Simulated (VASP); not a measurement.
Wanted: the native input for a VASP 6.6.1 run.

| Item | Value |
| --- | --- |
| Task | relaxation of the atoms |
| Functional | PBE |
| Potentials or basis | VASP PAW PBE potentials, release 64 (As, Co, Si) |
| Cutoff | 520 eV |
| k mesh | 3 × 3 × 3 |
| Occupations | methfessel-paxton, width 0.1 eV |
| Spin | no spin polarisation |
| Dipole correction | no |
| Further INCAR settings | ALGO = Normal; EDIFF = 1e-07; IBRION = 2; EDIFFG = -0.02; NSW = 90 |

The structure of Co2Si8As (a cell with a defect) lies in POSCAR:

```
Co2Si8As
1.0
    5.3602887400      0.0000000000      0.0000000000
    0.0000000000      5.3602887400      0.0000000000
    0.0000000000      0.0000000000      5.3602887400
As Co Si
1 2 8
Direct
   -0.5000000000     -0.5000000000      0.0000000000
   -0.0144841100      0.5056417500      0.4990925500
    0.4854556300     -0.0327866100      0.5009558600
    0.2643935400      0.2638719600      0.7289580600
    0.2500000000      0.7500000000      0.2500000000
    0.7500000000      0.2500000000      0.2500000000
    0.7500000000      0.7500000000      0.7500000000
    0.2646349400      0.2632729000      0.2709935400
    0.2500000000      0.7500000000      0.7500000000
    0.7500000000      0.2500000000      0.7500000000
    0.7500000000      0.7500000000      0.2500000000
```

One way to write it, as run:

INCAR

```
SYSTEM = Co2Si8As
ALGO = Normal ; EDIFF = 1E-7
EDIFFG = -0.02 ; ENCUT = 520
GGA = PE ; GGA_COMPAT = .FALSE.
IBRION = 2 ; ISIF = 2
ISMEAR = 1 ; LASPH = .TRUE.
LCHARG = .FALSE. ; LREAL = .FALSE.
LWAVE = .FALSE. ; NELM = 120
NELMIN = 4 ; NSW = 90
PREC = Accurate ; SIGMA = 0.1
```

KPOINTS

```
k-points
0
G
  3 3 3
  0 0 0
```

Potentials or basis: VASP PAW PBE potentials, release 64 (As, Co, Si).

Command:

```bash
$ cat potpaw_PBE.64/As/POTCAR potpaw_PBE.64/Co/POTCAR potpaw_PBE.64/Si/POTCAR > POTCAR
$ mpirun -np 1 vasp_std > vasp.out
```

Results of the run:

* Energy gained by relaxing: 240.8 meV/atom
* Ionic steps: 48
* Pressure after relaxing: 11.5 GPa
* Largest force after relaxing: 0.017 eV/Å
* Band gap on the k mesh: zero (an odd number of electrons rules out a gap without spin polarisation)

Caveat: the k points lie up to 0.39 Å⁻¹ apart, too coarse for converged energies and pressures of a metal; an odd number of electrons without spin polarisation forces a metal; a magnetic or distorted state may lie lower.

Run time: 70 min on 1 thread of Intel Xeon 8259CL, on a shared host, peak memory 0.28 GiB.
